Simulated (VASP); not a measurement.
# HgTe (P3_121) in VASP: notebook, part 2 of 3

VASP 6.6.1. The steps go on from the part before.

**3. Relaxation of shape and atoms at fixed volume, r2SCAN (30.80 Å³/atom)**

This run uses another cell than the first one, of 30.80 Å³/atom.

POSCAR

```
HgTe
1.0
    4.5690920201      0.0000000000      0.0000000000
   -2.2845460100      3.9569497616      0.0000000000
    0.0000000000      0.0000000000     10.2208742824
Hg Te
3 3
Direct
    0.3229443218      0.3229443218      0.0000000000
    0.0000000000      0.6770556782      0.6666666667
    0.6770556782      0.0000000000      0.3333333333
    0.4794851905      0.4794851905      0.5000000000
    0.0000000000      0.5205148095      0.1666666667
    0.5205148095      0.0000000000      0.8333333333
```

INCAR.step1

```
ALGO = Normal ; EDIFF = 1E-4
ENCUT = 600 ; GGA = PE
ISMEAR = 0 ; LASPH = T
LCHARG = F ; LREAL = F
LWAVE = T ; NELM = 80
PREC = Accurate ; SIGMA = 0.02
```

INCAR.step2

```
ALGO = Normal ; EDIFF = 1E-6
EDIFFG = -0.01 ; ENCUT = 600
IBRION = 2 ; ISIF = 4
ISMEAR = 0 ; ISTART = 1
LASPH = T ; LCHARG = F
LMIXTAU = T ; LREAL = F
LWAVE = F ; METAGGA = R2SCAN
NELM = 80 ; NSW = 50
PREC = Accurate ; SIGMA = 0.02
```

KPOINTS

```
k-points
0
Gamma
  6 6 4
```

Potentials or basis: VASP PAW PBE potentials, release 64 (Hg, Te).

Started as:

```console
> cat potpaw_PBE.64/Hg/POTCAR potpaw_PBE.64/Te/POTCAR > POTCAR
> cp INCAR.step1 INCAR
> mpirun -np 1 vasp_std > vasp.out
> cp INCAR.step2 INCAR
> mpirun -np 1 vasp_std > vasp.out
```

OUTCAR:

```text
EDIFF = 1E-6
   EDIFFG = -0.01
   ENCUT = 600
   IBRION = 2
   ISIF = 4
   ISMEAR = 0
   ISTART = 1
   LASPH = T
   LREAL = F
   METAGGA = R2SCAN
   NELM = 80
   NSW = 50
   PREC = Accurate

 ion  position               nearest neighbor table
   1  0.323  0.323  0.000-   6 2.69   5 2.69   6 3.24   5 3.24   5 3.62   6 3.62
   2  0.000  0.677  0.667-   6 2.69   4 2.69   6 3.24   4 3.24   6 3.62   4 3.62
   3  0.677  0.000  0.333-   5 2.69   4 2.69   5 3.24   4 3.24   5 3.62   4 3.62
   4  0.479  0.479  0.500-   3 2.69   2 2.69   3 3.24   2 3.24   2 3.62   3 3.62
   5  0.000  0.521  0.167-   3 2.69   1 2.69   3 3.24   1 3.24   3 3.62   1 3.62
   6  0.521  0.000  0.833-   2 2.69   1 2.69   2 3.24   1 3.24   2 3.62   1 3.62

  LATTYP: Found a hexagonal cell.
 ALAT       =     4.5690920201
 C/A-ratio  =     2.2369596054

  Lattice vectors:

 A1 = (   4.5690920201,   0.0000000000,   0.0000000000)
 A2 = (  -2.2845460100,   3.9569497616,   0.0000000000)
 A3 = (   0.0000000000,   0.0000000000,  10.2208742824)

Analysis of symmetry for initial positions (statically):
=====================================================================
 Subroutine PRICEL returns:
 Original cell was already a primitive cell.

 Routine SETGRP: Setting up the symmetry group for a
 hexagonal supercell.

 Subroutine GETGRP returns: Found  6 space group operations
 (whereof  2 operations were pure point group operations)
 out of a pool of 24 trial point group operations.

The static configuration has the point symmetry C_2 .
 The point group associated with its full space group is D_3 .

Analysis of symmetry for dynamics (positions and initial velocities):
=====================================================================
 Subroutine PRICEL returns:
 Original cell was already a primitive cell.

 Routine SETGRP: Setting up the symmetry group for a
 hexagonal supercell.

 Subroutine GETGRP returns: Found  6 space group operations
 (whereof  2 operations were pure point group operations)
 out of a pool of 24 trial point group operations.

The dynamic configuration has the point symmetry C_2 .
 The point group associated with its full space group is D_3 .

 Subroutine INISYM returns: Found  6 space group operations
 (whereof  2 operations are pure point group operations),
 and found     1 'primitive' translations

----------------------------------------------------------------------------------------

                                     Primitive cell

  volume of cell :     184.7900

  direct lattice vectors                    reciprocal lattice vectors
     4.569092020  0.000000000  0.000000000     0.218861865  0.126359957  0.000000000
    -2.284546010  3.956949762  0.000000000     0.000000000  0.252719913  0.000000000
     0.000000000  0.000000000 10.220874282     0.000000000  0.000000000  0.097838988

  length of vectors
     4.569092020  4.569092020 10.220874282     0.252719913  0.252719913  0.097838988

  position of ions in fractional coordinates (direct lattice)
     0.322944322  0.322944322  0.000000000
     0.000000000  0.677055678  0.666666667
     0.677055678  0.000000000  0.333333333
     0.479485191  0.479485191  0.500000000
     0.000000000  0.520514809  0.166666667
     0.520514809  0.000000000  0.833333333

  ion indices of the primitive-cell ions
   primitive index   ion index
                 1           1
                 2           2
                 3           3
                 4           4
                 5           5
                 6           6

----------------------------------------------------------------------------------------

 KPOINTS: k-points

Automatic generation of k-mesh.
 Grid dimensions read from file:
 generate k-points for:    6    6    4

 Generating k-lattice:

  Cartesian coordinates                     Fractional coordinates (reciprocal lattice)
     0.036476977  0.021059993  0.000000000     0.166666667  0.000000000  0.000000000
     0.000000000  0.042119986  0.000000000     0.000000000  0.166666667  0.000000000
     0.000000000  0.000000000  0.024459747     0.000000000  0.000000000  0.250000000

  Length of vectors
     0.042119986  0.042119986  0.024459747

  Shift w.r.t. Gamma in fractional coordinates (k-lattice)
     0.000000000  0.000000000  0.000000000

 Subroutine IBZKPT returns following result:
 ===========================================

 Found     24 irreducible k-points:

 Following reciprocal coordinates:
            Coordinates               Weight
  0.000000  0.000000  0.000000      1.000000
  0.166667 -0.000000  0.000000      6.000000
  0.333333  0.000000  0.000000      6.000000
  0.500000  0.000000  0.000000      3.000000
  0.166667  0.166667  0.000000      6.000000
  0.333333  0.166667  0.000000     12.000000
[... 16 lines left out ...]
  0.333333  0.166667  0.500000     12.000000
  0.333333  0.333333  0.500000      2.000000
   k-points           NKPTS =     24   k-points in BZ     NKDIM =     24   number of bands    NBANDS=     32
   number of dos      NEDOS =    301   number of ions     NIONS =      6
   total plane-waves  NPLWV = 134400
   dimension x,y,z NGX =    40 NGY =   40 NGZ =   84
   dimension x,y,z NGXF=    80 NGYF=   80 NGZF=  168
   ions per type =               3   3
   NGX,Y,Z   is equivalent  to a cutoff of  14.55, 14.55, 13.66 a.u.
   NGXF,Y,Z  is equivalent  to a cutoff of  29.11, 29.11, 27.33 a.u.
 SYSTEM =  unknown system
   PREC   = accura    normal or accurate (medium, high low for compatibility)
   ISTART =      1    job   : 0-new  1-cont  2-samecut
   ICHARG =      0    charge: 1-file 2-atom 10-const
   ISPIN  =      1    spin polarized calculation?
   LNONCOLLINEAR =      F non collinear calculations
   LSORBIT =      F    spin-orbit coupling
   LASPH  =      T    aspherical Exc in radial PAW
   ENCUT  =  600.0 eV  44.10 Ry    6.64 a.u.   9.13  9.13 20.41*2*pi/ulx,y,z
   NELM   =     80;   NELMIN=  2; NELMDL=  0     # of ELM steps
   EDIFF  = 0.1E-05   stopping-criterion for ELM
   LREAL  =      F    real-space projection
   EDIFFG = -.1E-01   stopping-criterion for IOM
   NSW    =     50    number of steps for IOM
   IBRION =      2    ionic relax: 0-MD 1-quasi-New 2-CG
   NFREE  =      1    steps in history (QN), initial steepest desc. (CG)
   ISIF   =      4    stress and relaxation
   ISYM   =      2    0-nonsym 1-usesym 2-fastsym
   POTIM  = 0.5000    time-step for ionic-motion
   TEBEG  =    0.0;   TEEND  =   0.0 temperature during run
   PSTRESS=    0.0 pullay stress
   NELECT =      54.0000    total number of electrons
   NUPDOWN=      -1.0000    fix difference up-down
   EMIN   =  10.00;   EMAX   =-10.00  energy-range for DOS
   EFERMI =   0.00;   METHOD = LEGACY
   ISMEAR =     0;   SIGMA  =   0.02  broadening in eV -4-tet -1-fermi 0-gaus
   EFERMI_NEDOS =   21; number of points for ismear=-14 and -15
   IALGO  =     38    algorithm
   IMIX   =      4    mixing-type and parameters
     AMIX     =   0.40;   BMIX     =  1.00
     AMIX_MAG =   1.60;   BMIX_MAG =  1.00
  volume/ion in A,a.u.               =      30.80       207.84
  Fermi-wavevector in a.u.,A,eV,Ry     =   1.086375  2.052952 16.057752  1.180212
  Thomas-Fermi vector in A             =   2.222511
   LORBIT       =      0    0 simple, 1 ext, 2 COOP (PROOUT), +10 PAW based schemes
   METAGGA = R2SCAN    functional components
   LHFCALC =     F    Hartree Fock is set to
   AEXX    =    0.0000 exact exchange contribution
   IVDW    =     0    specifies the selected vdW correction
   LEPSILON=     F    determine dielectric tensor
   LRPA    =     F    only Hartree local field effects (RPA)
 conjugate gradient relaxation of ions
 non-spin polarized calculation
 Gauss-broadening in eV      SIGMA  =   0.02
  energy-cutoff  :      600.00
  volume of cell :      184.79
 maximum number of plane-waves:      6198
 NGX is ok and might be reduce to    40
   NGX = 19   NGY = 19   NGZ = 41

--------------------------------------- Ionic step        1  -------------------------------------------

 number of electron      53.9999998 magnetization

 Free energy of the ion-electron system (eV)
  ---------------------------------------------------
  ext. energy  EPLUGINS =         0.00000000
  ---------------------------------------------------
  free energy    TOTEN  =      -225.20739504 eV

  energy without entropy =     -225.20739504  energy(sigma->0) =     -225.20739504

------------------------ aborting loop because EDIFF is reached ----------------------------------------

  FORCE on cell =-STRESS in cart. coord.  units (eV):
  Direction    XX          YY          ZZ          XY          YZ          ZX
  --------------------------------------------------------------------------------------
  -------------------------------------------------------------------------------------
  Total        2.5271377      2.5271377      2.8963484      0.0000000      0.0000000     -0.0000000
  in kB       21.9109399     21.9109399     25.1120920      0.0000000      0.0000000     -0.0000000
  external PRESSURE =      22.9779906 kB  Pullay stress =       0.0000000 kB
[... 305 lines left out ...]
  energy  without entropy=     -225.2298939343  energy(sigma->0) =     -225.22989393

--------------------------------------- Ionic step        9  -------------------------------------------

 number of electron      53.9999994 magnetization

 Free energy of the ion-electron system (eV)
  ---------------------------------------------------
  ext. energy  EPLUGINS =         0.00000000
  ---------------------------------------------------
  free energy    TOTEN  =      -225.23026686 eV

  energy without entropy =     -225.23026686  energy(sigma->0) =     -225.23026686

 E-fermi :   3.7272     XC(G=0):  -9.9072

 val. band max:        3.6018848601   @ k =   0.0000   0.0000   0.5000
 cond. band min:       4.2583134007   @ k =   0.0000   0.0000   0.0000
 fundamental gap:      0.6564285406
 Fermi energy:         3.7272327827

 k-point     1 :       0.0000    0.0000    0.0000
  band No.  band energies     occupation
      1      -8.9303      2.00000
      2      -7.9888      2.00000
      3      -7.9888      2.00000
      4      -4.0863      2.00000
      5      -4.0863      2.00000
      6      -3.8219      2.00000
[... 862 lines left out ...]
  FREE ENERGIE OF THE ION-ELECTRON SYSTEM (eV)
  ---------------------------------------------------
  free  energy   TOTEN  =      -225.2302668605 eV

  energy  without entropy=     -225.2302668605  energy(sigma->0) =     -225.23026686

 reached required accuracy - stopping structural energy minimisation
```

Wall time 81 min (1 thread of AMD EPYC 7R13 (Zen 3), shared host); peak memory 0.45 GiB.

What came out:

```
Free energy               : -225.2303 eV
Energy gained by relaxing : 3.8 meV/atom
Ionic steps               : 9
Pressure after relaxing   : 1.3 GPa
Band gap on the k mesh    : 0.66 eV (least direct gap 0.88 eV)
```

Step by step:
| step | energy change (eV) | largest force (eV/Å) | pressure (GPa) | volume (Å³) |
| --- | --- | --- | --- | --- |
| 1 | 0.0000 | 0.2487 | 2.30 | 184.79 |
| 2 | -0.0084 | 0.1771 | 2.06 | 184.79 |
| 3 | -0.0179 | 0.0514 | 1.38 | 184.79 |
| 4 | -0.0180 | 0.0503 | 1.43 | 184.79 |
| 5 | -0.0185 | 0.0475 | 1.42 | 184.79 |
| 6 | -0.0200 | 0.0387 | 1.39 | 184.79 |
| 7 | -0.0220 | 0.0212 | 1.33 | 184.79 |
| 8 | -0.0225 | 0.0116 | 1.21 | 184.79 |
| 9 | -0.0229 | 0.0013 | 1.26 | 184.79 |

Final structure:
```cif
data_structure
_symmetry_space_group_name_H-M 'P 1'
_symmetry_Int_Tables_number 1
_cell_length_a 4.5572
_cell_length_b 4.5572
_cell_length_c 10.2741
_cell_angle_alpha 90.000
_cell_angle_beta 90.000
_cell_angle_gamma 120.000
_cell_volume 184.79
loop_
_atom_site_label
_atom_site_type_symbol
_atom_site_fract_x
_atom_site_fract_y
_atom_site_fract_z
_atom_site_occupancy
Hg1 Hg 0.33943 0.33943 0.00000 1
Hg2 Hg 0.00000 0.66057 0.66667 1
Hg3 Hg 0.66057 0.00000 0.33333 1
Te1 Te 0.46840 0.46840 0.50000 1
Te2 Te 0.00000 0.53160 0.16667 1
Te3 Te 0.53160 0.00000 0.83333 1
```

Levels at points of the mesh, in eV from the valence-band top:
```
           k point  band 25  band 26  band 27  band 28  band 29  band 30
(0.00, 0.00, 0.00)    -0.25    -0.22    -0.22     0.66     2.47     2.47
(0.50, 0.00, 0.00)    -1.52    -1.15    -0.96     0.79     1.67     1.94
(0.00, 0.00, 0.50)    -0.30    -0.30     0.00     1.66     1.66     2.49
(0.50, 0.00, 0.50)    -2.06    -1.18    -0.91     1.10     1.58     2.75
```

Caveat: the PAW data sets were made with another functional, which shifts forces and pressure a little; spin-orbit coupling is left out, which moves the levels of the heavy elements. A k mesh can miss the band edges.

**4. Single point, r2SCAN (biaxial strain in the a-b plane: -1.0 %)**

POSCAR

```
HgTe
1.0
    4.6282796533      0.0000000000      0.0000000000
   -2.3141398266      4.0082077556      0.0000000000
    0.0000000000      0.0000000000     10.4483854706
Hg Te
3 3
Direct
    0.3089662148      0.3089662148      0.0000000000
    0.0000000000      0.6910337852      0.6666666667
    0.6910337852      0.0000000000      0.3333333333
    0.4889075504      0.4889075504      0.5000000000
    0.0000000000      0.5110924496      0.1666666667
    0.5110924496      0.0000000000      0.8333333333
```

INCAR.step1

```
ALGO     = Normal         # electronic algorithm
EDIFF    = 1E-4           # SCF threshold, eV
ENCUT    = 520            # plane-wave cutoff, eV
GGA      = PE             # functional
ISMEAR   = 0              # smearing method
LASPH    = True           # aspherical terms in the spheres
LCHARG   = False          # write CHGCAR
LREAL    = False          # projectors in reciprocal space
LWAVE    = True           # write WAVECAR
NBANDS   = 36             # bands
NELM     = 100            # most SCF steps
PREC     = Accurate       # precision mode
SIGMA    = 0.02           # smearing width, eV
```

INCAR.step2

```
ALGO     = Normal         # electronic algorithm
EDIFF    = 1E-6           # SCF threshold, eV
ENCUT    = 520            # plane-wave cutoff, eV
ISIF     = 2              # what is computed and relaxed
ISMEAR   = 0              # smearing method
ISTART   = 1            
LASPH    = True           # aspherical terms in the spheres
LCHARG   = True           # write CHGCAR
LELF     = True           # ELF
LMIXTAU  = True         
LREAL    = False          # projectors in reciprocal space
LVHAR    = True         
LWAVE    = False          # write WAVECAR
METAGGA  = R2SCAN         # meta-GGA
NBANDS   = 36             # bands
NELM     = 100            # most SCF steps
PREC     = Accurate       # precision mode
SIGMA    = 0.02           # smearing width, eV
```

KPOINTS is that of step 3.

Started as:

```console
> cat potpaw_PBE.64/Hg/POTCAR potpaw_PBE.64/Te/POTCAR > POTCAR
> cp INCAR.step1 INCAR
> mpirun -np 1 vasp_std > vasp.out
> cp INCAR.step2 INCAR
> mpirun -np 1 vasp_std > vasp.out
```

Wall time 5.6 min (1 thread of Intel Xeon Platinum 8488C (Sapphire Rapids), shared host); peak memory 0.43 GiB.

The run converged. Its results:

| Property | Result |
| --- | --- |
| Free energy | -225.2606 eV |
| Pressure | 0.7 GPa |
| Largest force | 0.126 eV/Å |
| Band gap on the k mesh | 0.94 eV (least direct gap 1.11 eV) |

Forces in eV/Å, atoms in the order of the input:
```
Hg   0.008  0.013  0.000
Hg   0.008 -0.013  0.000
Hg  -0.015  0.000  0.000
Te  -0.063 -0.109  0.000
Te  -0.063  0.109  0.000
Te   0.126  0.000  0.000
```

Stress tensor (GPa, compression positive):
```
0.74 0.00 0.00
0.00 0.74 0.00
0.00 0.00 0.55
```

Levels at points of the mesh, in eV from the valence-band top:
| k point | band 25 | band 26 | band 27 | band 28 | band 29 | band 30 |
| --- | --- | --- | --- | --- | --- | --- |
| (0.00, 0.00, 0.00) | -0.23 | -0.16 | -0.16 | 0.94 | 2.61 | 2.61 |
| (0.50, 0.00, 0.00) | -1.36 | -1.05 | -0.90 | 0.96 | 1.94 | 2.06 |
| (0.00, 0.00, 0.50) | -0.26 | -0.26 | 0.00 | 1.83 | 1.83 | 2.54 |
| (0.50, 0.00, 0.50) | -1.95 | -1.04 | -0.79 | 1.31 | 1.85 | 2.70 |

Caveat: the cell differs from its parent crystal (biaxial strain in the a-b plane: -1.0 %); the PAW data sets were made with another functional, which shifts forces and pressure a little; spin-orbit coupling is left out, which moves the levels of the heavy elements. A k mesh can miss the band edges.

(Part 2 of 3 ends here.)
